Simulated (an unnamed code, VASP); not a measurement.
**W32F in VASP and in the unnamed code**

```
W F
1.0
     0.00000    6.36841    6.36841
     6.36841    0.00000    6.36841
     6.36841    6.36841    0.00000
W F
32 1
Direct
  0.99437 0.99898 0.00483
  0.11936 0.12570 0.13140
  0.24529 0.25301 0.24912
  0.36339 0.38646 0.35070
  0.00163 0.99977 0.50237
  0.12250 0.12708 0.62630
  0.22092 0.24381 0.77829
  0.37006 0.37979 0.87963
  0.99567 0.50369 0.00354
  0.11858 0.63126 0.12414
  0.24667 0.75360 0.25225
  0.37260 0.88205 0.37505
  0.99624 0.50318 0.50267
  0.11957 0.63028 0.62915
  0.24615 0.75418 0.75305
  0.37290 0.87667 0.87671
  0.49654 0.00290 0.00295
  0.62328 0.12657 0.12543
  0.74987 0.25047 0.24933
  0.87319 0.37694 0.37643
  0.49939 0.99998 0.49982
  0.64851 0.10133 0.63581
  0.74695 0.25331 0.75254
  0.86780 0.37725 0.87985
  0.49684 0.50456 0.99757
  0.62277 0.62736 0.12602
  0.75087 0.75548 0.24834
  0.87378 0.87607 0.37592
  0.50604 0.52893 0.49316
  0.62415 0.63049 0.62661
  0.75008 0.74821 0.75392
  0.87507 0.87477 0.88062
  0.43471 0.31514 0.56449
```

Alike in both runs: functional PBE; k mesh 2 × 2 × 2; occupations methfessel-paxton of order 1, width 0.1 eV; no spin polarisation.

The unnamed code relaxed the structure, and its values are those at the end. VASP's run is a single point on that final structure, the one shown.

|  | VASP | unnamed code |
| --- | --- | --- |
| version | VASP 6.6.1 | unnamed code |
| potentials or method | VASP PAW PBE potentials, release 64 (W_sv, F) | plane-wave PAW DFT |
| plane-wave cutoff (eV) | 520 | 420 |
| valence electrons in the cell | 455 | 455 |

VASP gave:

```
rms of the force components (eV/Å) : 0.020
```

Q: Estimate the unnamed code's values.

A: rms of the force components (eV/Å): 0.002.

The k mesh is coarse, so the values compare programs but aren't converged. Spin-orbit coupling is off throughout.

Time and hardware:

|  | VASP | unnamed code |
| --- | --- | --- |
| wall time | not given | 25 s |
| run on | 1 MPI rank | 2 threads |
| processor | AMD EPYC 7R13 (Zen 3) | AMD EPYC 7R13 (Zen 3) |
| GPUs | 1 NVIDIA H100 GPU | 1 NVIDIA H100 GPU |
| launch command | `mpirun -np 1 vasp_std > vasp.out` | not recorded |

Each run was timed once on a shared host, so it is rough. The unnamed code's time covers its whole relaxation, of 8 steps. The unnamed code was a development build. These times show the scale of the cost.
